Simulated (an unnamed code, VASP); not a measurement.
**SiC: VASP beside the unnamed code**

```
Si C
1.0
     3.02949    0.00000    0.00000
    -1.51474    2.62361    0.00000
     0.00000    0.00000    5.10499
Si C
2 2
Cartesian
  0.0000 1.7491 0.0235
  1.5147 0.8745 2.5760
  0.0000 1.7491 2.1709
  1.5147 0.8745 4.7234
```

Alike in both runs: task single point; functional LDA; k mesh 12 × 12 × 6; occupations gaussian, width 0.05 eV; no spin polarisation.

```csv
,VASP,unnamed code
version,VASP 6.6.1,unnamed code
potentials or method,"VASP PAW LDA potentials, release 64 (Si, C), cutoff 520 eV","scalar-relativistic, plane waves, PAW"
valence electrons in the cell,16,16
```

The unnamed code gave:

| Quantity | Value |
| --- | --- |
| gap on the k mesh at the Fermi level (eV) | 1.95 |
| least direct gap on the mesh (eV) | 4.06 |
| pressure (GPa) | 7.0 |
| traceless stress, the component that is largest in VASP (GPa) | -17.88 |
| rms of the force components (eV/Å) | 1.339 |

Q: Estimate VASP's values.

A: gap on the k mesh at the Fermi level (eV): 1.94; least direct gap on the mesh (eV): 4.06; pressure (GPa): 7.3; traceless stress, the component that is largest in VASP (GPa): -18.05; rms of the force components (eV/Å): 1.344.

LDA's correlation is that of Perdew and Zunger in VASP and of Perdew and Wang (1992) in the unnamed code. Atom by atom the forces differ by 0.005 eV/Å (rms over components).

Run times:

- unnamed code: 10 s of wall time on 1 thread of an Arm Neoverse N1, started by `dft run input.yaml --threads 1 --pin off --max-ram 2048MiB --backend cpu --events-out ev --progress --plain --runs-dir out`.

Each run was timed once on a host shared with other jobs, which can slow it. A run may also have computed things that aren't shown. The unnamed code was a development build. These times show the scale of the cost.
